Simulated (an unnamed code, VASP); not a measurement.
# Sn3GeSe: VASP beside the unnamed code

The input INCAR:

```
SYSTEM = Sn3GeSe
ALGO = Normal
EDIFF = 1E-6
EDIFFG = -0.01
ENCUT = 600
GGA = PE
IBRION = 2
ISIF = 3
ISMEAR = 0
LASPH = .True.
LCHARG = .False.
LREAL = .False.
LWAVE = .False.
NELM = 60
NSW = 100
PREC = Accurate
SIGMA = 0.1
```

KPOINTS

```
k-points
0
Gamma
  6 6 6
  0 0 0
```

File POSCAR:

```
Sn3GeSe
1.0
    3.2713733811      1.8887283022      4.6177291005
   -3.2713733811      1.8887283022      4.6177291005
    0.0000000000     -3.7774566044      4.6177291005
Sn Ge Se
3 1 1
Direct
    0.4887767158      0.9557631270      0.4887767158
    0.4887767158      0.4887767158      0.9557631270
    0.9557631270      0.4887767158      0.4887767158
    0.1717573445      0.1717573445      0.1717573445
    0.4569561170      0.4569561170      0.4569561170
```

Input for the unnamed code:

```yaml
crystal:
  lattice:
    - [3.2713733811, 1.8887283022, 4.6177291005]
    - [-3.2713733811, 1.8887283022, 4.6177291005]
    - [0.0, -3.7774566044, 4.6177291005]
  atoms:
    - { symbol: Sn, position: [0.4887767158, 0.955763127, 0.4887767158] }
    - { symbol: Sn, position: [0.4887767158, 0.4887767158, 0.955763127] }
    - { symbol: Sn, position: [0.955763127, 0.4887767158, 0.4887767158] }
    - { symbol: Ge, position: [0.1717573445, 0.1717573445, 0.1717573445] }
    - { symbol: Se, position: [0.456956117, 0.456956117, 0.456956117] }
basis:
  ecutwfc: 420
kpoints:
  mp_grid: { grid: [6, 6, 6] }
hamiltonian:
  xc: pbe
scf:
  occupations: { method: gaussian, width: 0.1 }
output:
  forces: true
  stress: true
  eigenvalues: true
relax:
  adjacent_minimum: "off"
  f_tol: 0.01
  max_steps: 80
  cell: { stress_tol: 0.05 }
```

Change from the starting cell: species swapped into the CsGeI3 type (R3m, No. 160).

Alike in both runs: task relaxation of cell and atoms; functional PBE; k mesh 6 × 6 × 6; occupations gaussian, width 0.1 eV; no spin polarisation.

```csv
,VASP,unnamed code
version,VASP 6.6.1,unnamed code
potentials or method,"VASP PAW PBE potentials, release 64 (Sn_d, Ge_d, Se)","scalar-relativistic, plane waves, PAW"
plane-wave cutoff (eV),600,420
valence electrons in the cell,62,72
```

```csv
,VASP,unnamed code,unnamed code less VASP
"gap on the k mesh at the Fermi level, each at its own relaxed structure (eV)",none,none,-
relaxed volume (Å³/atom),34.29,34.31,+0.019
relaxed length of the cell vector where the two differ most in proportion (Å),5.968,5.968,-0.0001
```

A gap of «none» marks a metal or a gap that the smearing closes. VASP's potentials hold 62 valence electrons a cell and the unnamed code's 72, so a difference there can come from the potentials and not from the codes.

How long it took:

|  | VASP | unnamed code |
| --- | --- | --- |
| wall time | not given | 31 s |
| run on | 1 core | 1 thread |
| processor | virtual AMD Turin | Intel Xeon 6975P-C (Granite Rapids) |
| launch command | `mpirun -np 1 vasp_std > vasp.out` | `dft run input.yaml --threads 1 --pin off --max-ram 2560MiB --backend cpu --events-out ev --progress --plain --runs-dir out` |

Each time is that of a single run on a host shared with other jobs, which can slow it. The unnamed code's time covers its whole relaxation, of 3 steps. The unnamed code was a development build. These times show the scale of the cost.
